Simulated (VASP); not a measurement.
A run of VASP 6.6.1 is set up as follows.

The input INCAR:

```
SYSTEM = SmHf2H
  PREC = Accurate
  ENCUT = 500
  EDIFF = 1E-7
  ISMEAR = 0
  SIGMA = 0.2
  LREAL = .FALSE.
  LASPH = .TRUE.
  NELM = 200
  ALGO = Normal
  ISIF = 3
  LWAVE = .FALSE.
  LCHARG = .FALSE.
  GGA = PE
  IBRION = 2
  NSW = 36
  EDIFFG = -0.08
  GGA_COMPAT = .FALSE.
  NELMIN = 4
  LMAXMIX = 6
```

Contents of KPOINTS:

```
regular mesh
0
G
  6 6 3
  0 0 0
```

File POSCAR:

```
SmHf2H
1.0
    3.3734466700      0.0000000000      0.0000000000
    0.0000000000      3.3734466700      0.0000000000
    0.0000000000      0.0000000000      7.8911317100
Sm Hf H
1 2 1
Direct
    0.0000000000      0.0000000000      0.5000000000
    0.5000000000      0.5000000000      0.8013406400
    0.5000000000      0.5000000000      0.1986593600
    0.0000000000      0.0000000000      0.0000000000
```

Potentials or basis: VASP PAW PBE potentials, release 64 (Sm_3, Hf_pv, H), 4f in core.

Command:

```console
$ cat potpaw_PBE.64/Sm_3/POTCAR potpaw_PBE.64/Hf_pv/POTCAR potpaw_PBE.64/H/POTCAR > POTCAR
$ mpirun -np 1 vasp_std > vasp.out
```

(1) Estimate the relaxed volume.

(2) Estimate the relaxed cell.

(3) What does it give for the band gap on the k mesh?

(4) What does it give for the space group after relaxing (to 0.1 Å)?

## Answers

(1) 19.60 Å³/atom.

(2) a = 3.116 Å, b = 3.116 Å, c = 8.073 Å, α = 90.00°, β = 90.00°, γ = 90.00°.

(3) zero (bands 16 and 17 overlap by 1.31 eV).

(4) P4/mmm (No. 123).

Caveat: spin-orbit coupling is left out, which moves the levels of the heavy elements; the 4f electrons are frozen in the core, so they carry no moment and show no levels.

The PBE cell relaxation behind this (4 atoms in its input) took 1.8 min of wall time on one MPI rank of Intel Xeon 6975P-C (Granite Rapids). The host was shared with other jobs, which can slow a run.
